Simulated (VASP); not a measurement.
# CmTe (F-43m) in VASP: a series of runs

The runs below take CmTe through single point, with LDA+U.

All numbers are computed with VASP 6.6.1; they aren't measurements. Logs are shortened: lines on timing, memory, paths and dates and some standing lists are left out, and cuts for length are marked.

## 1. The cell of the first run

Symmetry: F-43m, No. 216, cubic system. The conventional cell has a = 6.871 Å, b = 6.871 Å, c = 6.871 Å, α = 90.00°, β = 90.00°, γ = 90.00°. Cm (site symmetry -43m) has 4 Te at 2.98 Å within 3.9 Å. Within 3.9 Å of Te (site symmetry -43m) lie 4 Cm at 2.98 Å.

## 2. Single point, LDA+U, collinear spin

INCAR reads:

```
ALGO = Fast
EDIFF = 1E-7
ENCUT = 520
ISIF = 2
ISMEAR = 0
ISPIN = 2
LASPH = T
LCHARG = F
LDAU = T
LDAUJ = 0 0
LDAUL = 3 -1
LDAUPRINT = 1
LDAUTYPE = 2
LDAUU = 6 0
LMAXMIX = 6
LORBIT = 11
LREAL = F
LWAVE = F
MAGMOM = 7.75 0
NBANDS = 23
NELM = 150
PREC = Accurate
SIGMA = 0.05
```

KPOINTS reads:

```
k-points
0
Gamma
  6 6 6
```

POSCAR reads:

```
CmTe
1.0
    0.0000000000      3.4353038741      3.4353038741
    3.4353038741      0.0000000000      3.4353038741
    3.4353038741      3.4353038741      0.0000000000
Cm Te
1 1
Direct
    0.0000000000      0.0000000000      0.0000000000
    0.2500000000      0.2500000000      0.2500000000
```

Potentials or basis: VASP PAW LDA potentials, release 64 (Cm, Te).

Started as:

```sh
$ cat potpaw_LDA.64/Cm/POTCAR potpaw_LDA.64/Te/POTCAR > POTCAR
$ mpirun -np 1 vasp_std > vasp.out
```

OUTCAR:

```text
EDIFF = 1E-7
   ENCUT = 520
   ISIF = 2
   ISMEAR = 0
   ISPIN = 2
   LASPH = T
   LORBIT = 11
   LREAL = F
   NELM = 150
   PREC = Accurate

 ion  position               nearest neighbor table
   1  0.000  0.000  0.000-   2 2.98   2 2.98   2 2.98   2 2.98
   2  0.250  0.250  0.250-   1 2.98   1 2.98   1 2.98   1 2.98

  LATTYP: Found a face centered cubic cell.
 ALAT       =     6.8706077482

  Lattice vectors:

 A1 = (   0.0000000000,   3.4353038741,   3.4353038741)
 A2 = (   3.4353038741,   0.0000000000,   3.4353038741)
 A3 = (   3.4353038741,   3.4353038741,   0.0000000000)

Analysis of symmetry for initial positions (statically):
=====================================================================
 Subroutine PRICEL returns:
 Original cell was already a primitive cell.

 Routine SETGRP: Setting up the symmetry group for a
 face centered cubic supercell.

 Subroutine GETGRP returns: Found 24 space group operations
 (whereof 24 operations were pure point group operations)
 out of a pool of 48 trial point group operations.

The static configuration has the point symmetry T_d .

Analysis of symmetry for dynamics (positions and initial velocities):
=====================================================================
 Subroutine PRICEL returns:
 Original cell was already a primitive cell.

 Routine SETGRP: Setting up the symmetry group for a
 face centered cubic supercell.

 Subroutine GETGRP returns: Found 24 space group operations
 (whereof 24 operations were pure point group operations)
 out of a pool of 48 trial point group operations.

The dynamic configuration has the point symmetry T_d .

Analysis of structural, dynamic, and magnetic symmetry:
=====================================================================
 Subroutine PRICEL returns:
 Original cell was already a primitive cell.

 Routine SETGRP: Setting up the symmetry group for a
 face centered cubic supercell.

 Subroutine GETGRP returns: Found 24 space group operations
 (whereof 24 operations were pure point group operations)
 out of a pool of 48 trial point group operations.

The overall configuration has the point symmetry T_d .

 Subroutine INISYM returns: Found 24 space group operations
 (whereof 24 operations are pure point group operations),
 and found     1 'primitive' translations

----------------------------------------------------------------------------------------

                                     Primitive cell

  volume of cell :      81.0822

  direct lattice vectors                    reciprocal lattice vectors
     0.000000000  3.435303874  3.435303874    -0.145547532  0.145547532  0.145547532
     3.435303874  0.000000000  3.435303874     0.145547532 -0.145547532  0.145547532
     3.435303874  3.435303874  0.000000000     0.145547532  0.145547532 -0.145547532

  length of vectors
     4.858253330  4.858253330  4.858253330     0.252095720  0.252095720  0.252095720

  position of ions in fractional coordinates (direct lattice)
     0.000000000  0.000000000  0.000000000
     0.250000000  0.250000000  0.250000000

  ion indices of the primitive-cell ions
   primitive index   ion index
                 1           1
                 2           2

----------------------------------------------------------------------------------------

 KPOINTS: k-points

Automatic generation of k-mesh.
 Grid dimensions read from file:
 generate k-points for:    6    6    6

 Generating k-lattice:

  Cartesian coordinates                     Fractional coordinates (reciprocal lattice)
    -0.024257922  0.024257922  0.024257922     0.166666667  0.000000000  0.000000000
     0.024257922 -0.024257922  0.024257922     0.000000000  0.166666667  0.000000000
     0.024257922  0.024257922 -0.024257922     0.000000000  0.000000000  0.166666667

[... 59 lines left out ...]
   NUPDOWN=      -1.0000    fix difference up-down
   EMIN   =  10.00;   EMAX   =-10.00  energy-range for DOS
   EFERMI =   0.00;   METHOD = LEGACY
   ISMEAR =     0;   SIGMA  =   0.05  broadening in eV -4-tet -1-fermi 0-gaus
   EFERMI_NEDOS =   21; number of points for ismear=-14 and -15
   IALGO  =     68    algorithm
   IMIX   =      4    mixing-type and parameters
     AMIX     =   0.40;   BMIX     =  1.00
     AMIX_MAG =   1.60;   BMIX_MAG =  1.00
  volume/ion in A,a.u.               =      40.54       273.58
  Fermi-wavevector in a.u.,A,eV,Ry     =   1.091030  2.061748 16.195651  1.190347
  Thomas-Fermi vector in A             =   2.227267
   LORBIT       =     11    0 simple, 1 ext, 2 COOP (PROOUT), +10 PAW based schemes
 LDA+U is selected, type is set to LDAUTYPE =  2
   angular momentum for each species LDAUL =     3   -1
   U (eV)           for each species LDAUU =   6.0  0.0
   J (eV)           for each species LDAUJ =   0.0  0.0
   GGA     = CA    functional components
   LHFCALC =     F    Hartree Fock is set to
   AEXX    =    0.0000 exact exchange contribution
   IVDW    =     0    specifies the selected vdW correction
   LEPSILON=     F    determine dielectric tensor
   LRPA    =     F    only Hartree local field effects (RPA)
 spin polarized calculation
 RMM-DIIS sequential band-by-band and
 Gauss-broadening in eV      SIGMA  =   0.05
  energy-cutoff  :      520.00
  volume of cell :       81.08
 maximum number of plane-waves:      2202
   NGX = 19   NGY = 19   NGZ = 19

atom =   1  type =  1  l = 3

 onsite density matrix

spin component  1

  0.9945  0.0000  0.0002  0.0000 -0.0000 -0.0000 -0.0000
  0.0000  0.9940 -0.0000  0.0000  0.0000  0.0000 -0.0000
  0.0002 -0.0000  0.9944  0.0000  0.0000 -0.0000  0.0000
  0.0000  0.0000  0.0000  0.9946  0.0000  0.0000  0.0000
 -0.0000  0.0000  0.0000  0.0000  0.9944 -0.0000 -0.0002
 -0.0000  0.0000 -0.0000  0.0000 -0.0000  0.9942  0.0000
 -0.0000 -0.0000  0.0000  0.0000 -0.0002  0.0000  0.9945

spin component  2

  0.0046 -0.0000  0.0000 -0.0000 -0.0000 -0.0000  0.0000
 -0.0000  0.0086 -0.0000  0.0000 -0.0000 -0.0000  0.0000
  0.0000 -0.0000  0.0046 -0.0000  0.0000  0.0000 -0.0000
 -0.0000  0.0000 -0.0000  0.0046 -0.0000  0.0000 -0.0000
 -0.0000 -0.0000  0.0000 -0.0000  0.0046 -0.0000 -0.0000
 -0.0000 -0.0000  0.0000  0.0000 -0.0000  0.0046 -0.0000
  0.0000  0.0000 -0.0000 -0.0000 -0.0000 -0.0000  0.0046

 occupancies and eigenvectors

  o =  0.0046  v =  0.0000  0.0000  0.0000  0.0000  0.0000  0.0000  0.0000 -0.0046 -0.0000  0.0059  0.0000 -0.7905 -0.0015 -0.6124      0.0000  0.0000  0.0000  0.0000  0.0000  0.0000  0.0000  0.0000  0.0000  0.0000  0.0000  0.0000  0.0000  0.0000
  o =  0.0046  v =  0.0000  0.0000  0.0000  0.0000  0.0000  0.0000  0.0000 -0.6124  0.0000  0.7905  0.0000  0.0059 -0.0021  0.0046      0.0000  0.0000  0.0000  0.0000  0.0000  0.0000  0.0000  0.0000  0.0000  0.0000  0.0000  0.0000  0.0000  0.0000
  o =  0.0046  v =  0.0000  0.0000  0.0000  0.0000  0.0000  0.0000  0.0000 -0.0013 -0.0000  0.0016 -0.0000 -0.0012  1.0000 -0.0009      0.0000  0.0000  0.0000  0.0000  0.0000  0.0000  0.0000  0.0000  0.0000  0.0000  0.0000  0.0000  0.0000  0.0000
  o =  0.0046  v =  0.0000  0.0000  0.0000  0.0000  0.0000  0.0000  0.0000 -0.0001  0.0000 -0.0001 -0.9999  0.0089 -0.0000 -0.0115      0.0000  0.0000  0.0000  0.0000  0.0000  0.0000  0.0000  0.0000  0.0000  0.0000  0.0000  0.0000  0.0000  0.0000
  o =  0.0046  v =  0.0000  0.0000  0.0000  0.0000  0.0000  0.0000  0.0000 -0.0009 -0.0000 -0.0007 -0.0145 -0.6123  0.0000  0.7905      0.0000  0.0000  0.0000  0.0000  0.0000  0.0000  0.0000  0.0000  0.0000  0.0000  0.0000  0.0000  0.0000  0.0000
  o =  0.0046  v =  0.0000  0.0000  0.0000  0.0000  0.0000  0.0000  0.0000  0.7906  0.0000  0.6124 -0.0001 -0.0007  0.0000  0.0009      0.0000  0.0000  0.0000  0.0000  0.0000  0.0000  0.0000  0.0000  0.0000  0.0000  0.0000  0.0000  0.0000  0.0000
  o =  0.0086  v =  0.0000  0.0000  0.0000  0.0000  0.0000  0.0000  0.0000 -0.0000  1.0000 -0.0000 -0.0000 -0.0000 -0.0000  0.0000      0.0000  0.0000  0.0000  0.0000  0.0000  0.0000  0.0000  0.0000  0.0000  0.0000  0.0000  0.0000  0.0000  0.0000
  o =  0.9940  v =  0.0000  1.0000 -0.0000 -0.0000 -0.0000 -0.0000 -0.0000  0.0000  0.0000  0.0000  0.0000  0.0000  0.0000  0.0000      0.0000  0.0000  0.0000  0.0000  0.0000  0.0000  0.0000  0.0000  0.0000  0.0000  0.0000  0.0000  0.0000  0.0000
  o =  0.9942  v = -0.0003  0.0000  0.0004  0.0000 -0.1694  0.9768 -0.1312  0.0000  0.0000  0.0000  0.0000  0.0000  0.0000  0.0000      0.0000  0.0000  0.0000  0.0000  0.0000  0.0000  0.0000  0.0000  0.0000  0.0000  0.0000  0.0000  0.0000  0.0000
  o =  0.9942  v = -0.0011 -0.0000  0.0015  0.0000 -0.7722 -0.2143 -0.5981  0.0000  0.0000  0.0000  0.0000  0.0000  0.0000  0.0000      0.0000  0.0000  0.0000  0.0000  0.0000  0.0000  0.0000  0.0000  0.0000  0.0000  0.0000  0.0000  0.0000  0.0000
  o =  0.9942  v = -0.6124  0.0000  0.7906  0.0000  0.0015 -0.0001  0.0012  0.0000  0.0000  0.0000  0.0000  0.0000  0.0000  0.0000      0.0000  0.0000  0.0000  0.0000  0.0000  0.0000  0.0000  0.0000  0.0000  0.0000  0.0000  0.0000  0.0000  0.0000
  o =  0.9946  v =  0.0000  0.0000 -0.0000  0.9789  0.1252 -0.0000 -0.1616  0.0000  0.0000  0.0000  0.0000  0.0000  0.0000  0.0000      0.0000  0.0000  0.0000  0.0000  0.0000  0.0000  0.0000  0.0000  0.0000  0.0000  0.0000  0.0000  0.0000  0.0000
  o =  0.9946  v =  0.0000 -0.0000  0.0000 -0.2045  0.5994 -0.0000 -0.7739  0.0000  0.0000  0.0000  0.0000  0.0000  0.0000  0.0000      0.0000  0.0000  0.0000  0.0000  0.0000  0.0000  0.0000  0.0000  0.0000  0.0000  0.0000  0.0000  0.0000  0.0000
  o =  0.9946  v =  0.7906  0.0000  0.6124  0.0000 -0.0000 -0.0000 -0.0000  0.0000  0.0000  0.0000  0.0000  0.0000  0.0000  0.0000      0.0000  0.0000  0.0000  0.0000  0.0000  0.0000  0.0000  0.0000  0.0000  0.0000  0.0000  0.0000  0.0000  0.0000

 number of electron      24.0000002 magnetization       7.5121247

 Free energy of the ion-electron system (eV)
  ---------------------------------------------------
  ext. energy  EPLUGINS =         0.00000000
  ---------------------------------------------------
  free energy    TOTEN  =       -22.29297329 eV

  energy without entropy =      -22.29114955  energy(sigma->0) =      -22.29206142

 E-fermi :   6.2032     XC(G=0):  -8.9730

 val. band max:        6.1402877423   @ k =   0.5000   0.5000   0.0000
 cond. band min:       6.2343428278   @ k =  -0.3333   0.3333   0.1667
 fundamental gap:      0.0940550855
 Fermi energy:         6.2031842243

 spin component 1

 k-point     1 :       0.0000    0.0000    0.0000
  band No.  band energies     occupation
      1     -46.9448      1.00000
      2     -16.9631      1.00000
      3     -16.9631      1.00000
      4     -16.9631      1.00000
      5      -6.5053      1.00000
      6      -1.1095      1.00000
[... 405 lines left out ...]
     22      11.7600      0.00000
     23      12.5405      0.00000
 Fermi energy:         6.2031842243

 spin component 2

 k-point     1 :       0.0000    0.0000    0.0000
  band No.  band energies     occupation
      1     -43.5145      1.00000
      2     -14.4306      1.00000
      3     -14.4306      1.00000
      4     -14.4306      1.00000
      5      -6.3578      1.00000
      6       2.4135      1.00000
[... 405 lines left out ...]
     22      12.7058      0.00000
     23      13.4198      0.00000

------------------------ aborting loop because EDIFF is reached ----------------------------------------

  FORCE on cell =-STRESS in cart. coord.  units (eV):
  Direction    XX          YY          ZZ          XY          YZ          ZX
  --------------------------------------------------------------------------------------
  -------------------------------------------------------------------------------------
  Total       -0.1222499     -0.1222499     -0.1222499      0.0000000      0.0000000      0.0000000
  in kB       -2.4156478     -2.4156478     -2.4156478      0.0000000      0.0000000      0.0000000
  external PRESSURE =      -2.4156478 kB  Pullay stress =       0.0000000 kB

 VOLUME and BASIS-vectors are now :
 -----------------------------------------------------------------------------
  energy-cutoff  :      520.00
  volume of cell :       81.08
      direct lattice vectors                 reciprocal lattice vectors
     0.000000000  3.435303874  3.435303874    -0.145547532  0.145547532  0.145547532
     3.435303874  0.000000000  3.435303874     0.145547532 -0.145547532  0.145547532
     3.435303874  3.435303874  0.000000000     0.145547532  0.145547532 -0.145547532

 POSITION                                       TOTAL-FORCE (eV/Angst)
 -----------------------------------------------------------------------------------
      0.00000      0.00000      0.00000        -0.000000     -0.000000     -0.000000
      1.71765      1.71765      1.71765         0.000000      0.000000      0.000000
 -----------------------------------------------------------------------------------
    total drift:                                0.000000      0.000000      0.000000

  FREE ENERGIE OF THE ION-ELECTRON SYSTEM (eV)
  ---------------------------------------------------
  free  energy   TOTEN  =       -22.2929732912 eV

  energy  without entropy=      -22.2911495490  energy(sigma->0) =      -22.29206142

 total charge

# of ion       s       p       d       f       tot
--------------------------------------------------
    1        2.170   6.176   0.811   6.979  16.136
    2        1.348   2.154   0.038   0.000   3.541
--------------------------------------------------
tot          3.519   8.331   0.849   6.979  19.678

 magnetization (x)

# of ion       s       p       d       f       tot
--------------------------------------------------
    1        0.025  -0.145   0.259   6.909   7.049
    2       -0.009  -0.059   0.018   0.000  -0.050
--------------------------------------------------
tot          0.017  -0.204   0.277   6.909   6.999
```

It took 55 s on 1 thread of Intel Xeon Platinum 8488C (Sapphire Rapids), shared host; peak memory 0.23 GiB.

What came out:

```yaml
Free_energy: -22.2930 eV
Pressure: -0.2 GPa
Net_moment: 7.51 μB per cell
Site_moments: Cm +7.05; Te -0.05 μB
Valence_electrons_inside_the_program's_atomic_spheres: Cm 16.14; Te 3.54
```

Eigenvalues of the final occupation matrices:
```csv
site,spin,trace,eigenvalues
site 1 f,1,6.96,0.99 0.99 0.99 0.99 0.99 0.99 0.99
site 1 f,2,0.04,0.00 0.00 0.00 0.00 0.00 0.00 0.01
```

Caveat: the magnetic or orbital state may not be the lowest; spin-orbit coupling is left out, which moves the levels of the heavy elements; the U is typed as a test and isn't derived for this compound.

## 3. Single point, LDA+U, collinear spin

This run uses another cell than the first one, of 40.25 Å³/atom.

INCAR reads:

```
PREC = Accurate
ENCUT = 520
EDIFF = 1E-6
ISMEAR = 0
SIGMA = 0.05
LREAL = F
LASPH = T
NELM = 150
ALGO = Fast
ISIF = 2
LWAVE = F
LCHARG = T
ISPIN = 2
MAGMOM = 7 0
LORBIT = 11
LMAXMIX = 6
LDAU = T
LDAUTYPE = 2
LDAUL = 3 -1
LDAUU = 6 0
LDAUJ = 0 0
LDAUPRINT = 1
LELF = T
LVHAR = T
NBANDS = 23
```

KPOINTS reads:

```
Automatic mesh
0
Gamma
  5 5 5
```

POSCAR reads:

```
CmTe
1.0
    0.0000000000      3.4270023439      3.4270023439
    3.4270023439      0.0000000000      3.4270023439
    3.4270023439      3.4270023439      0.0000000000
Cm Te
1 1
Direct
    0.0000000000      0.0000000000      0.0000000000
    0.2500000000      0.2500000000      0.2500000000
```

Potentials or basis: VASP PAW LDA potentials, release 64 (Cm, Te).

Started as:

```sh
$ cat potpaw_LDA.64/Cm/POTCAR potpaw_LDA.64/Te/POTCAR > POTCAR
$ mpirun -np 1 vasp_std > vasp.out
```

Wall time 37 s (1 thread of Intel Xeon Platinum 8488C (Sapphire Rapids), shared host); peak memory 0.21 GiB.

The run converged. Its results:

```
Free energy                                           : -22.3095 eV
Pressure                                              : 0.1 GPa
Net moment                                            : 7.56 μB per cell
Site moments                                          : Cm +7.07; Te -0.05 μB
Valence electrons inside the program's atomic spheres : Cm 16.15; Te 3.55
```

Levels at points of the mesh, in eV from the Fermi level:
Spin up:
```
           k point  band 14  band 15  band 16  band 17  band 18  band 19
(0.00, 0.00, 0.00)    -3.99    -3.99    -0.58     0.51     0.51     3.94
```
Spin down:
```
           k point  band 6  band 7  band 8  band 9  band 10  band 11
(0.00, 0.00, 0.00)   -3.78   -3.78   -3.78   -0.42     1.47     1.47
```

Eigenvalues of the final occupation matrices:
| site | spin | trace | eigenvalues |
| --- | --- | --- | --- |
| site 1 f | 1 | 6.96 | 0.99 0.99 0.99 0.99 0.99 0.99 0.99 |
| site 1 f | 2 | 0.04 | 0.00 0.00 0.00 0.00 0.00 0.00 0.01 |

Caveat: the magnetic or orbital state may not be the lowest; spin-orbit coupling is left out, which moves the levels of the heavy elements; the U is typed as a test and isn't derived for this compound.
